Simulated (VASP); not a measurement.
**HBr: single point with PBEsol**

HBr:

```
H Br
1.0
     3.13650   -2.78800    0.00000
     3.13650    2.78800    0.00000
     0.00000    0.00000    5.33330
H Br
2 2
Direct
  0.92500 0.07500 0.82100
  0.07500 0.92500 0.32100
  0.75000 0.25000 0.00000
  0.25000 0.75000 0.50000
```

This cell differs from its parent crystal: strain +0.025 along x and y, -0.050 along z.

```json
{"Program": "VASP 6.6.1", "Task": "single point", "Functional": "PBEsol", "Potentials or basis": "VASP PAW PBE potentials, release 64 (H, Br)", "Cutoff": "500 eV", "k mesh": "6 × 6 × 4", "Occupations": "gaussian, width 0.05 eV", "Spin": "no spin polarisation", "Dipole correction": "no", "Further INCAR settings": "ALGO = Normal; EDIFF = 1e-06; NBANDS = 16"}
```

```json
{
  "Pressure": "3.7 GPa",
  "Largest force": "2.433 eV/Å",
  "Band gap on the k mesh": "4.77 eV"
}
```

Forces on the atoms (eV/Å):
```
H    0.000 -1.739 -1.701
H    0.000  1.739 -1.701
Br   0.000  1.704  1.701
Br   0.000 -1.704  1.701
```

Stress tensor (GPa, compression positive):
```
0.11 0.00 0.00
0.00 5.48 0.00
0.00 0.00 5.54
```

Levels at points of the mesh, in eV from the valence-band top:
```
           k point  band 6  band 7  band 8  band 9  band 10  band 11
(0.00, 0.00, 0.00)   -0.60   -0.43    0.00    4.77     6.31     6.86
(0.50, 0.00, 0.00)   -1.19   -0.53   -0.48    6.95     7.28     8.61
(0.50, 0.50, 0.00)   -1.00   -0.69   -0.44    5.50     5.62     6.79
(0.00, 0.00, 0.50)   -0.94   -0.30   -0.30    7.11     7.11     8.03
(0.50, 0.00, 0.50)   -1.05   -0.30   -0.30    5.97     5.97     8.41
(0.50, 0.50, 0.50)   -1.26   -1.14   -1.14    6.94     6.94     8.73
```

Wall time 78 s on 1 thread of Intel Xeon 8481C, with other jobs on the host, peak memory 0.21 GiB.

Caveat: the cell differs from its parent crystal (strain +0.025 along x and y, -0.050 along z); the stress differs along the axes, from 0 to 6 GPa; this functional lacks dispersion, which holds the molecules together, so the pressure and a relaxed volume are unreliable; the PAW data sets were made with another functional, which shifts forces and pressure a little.
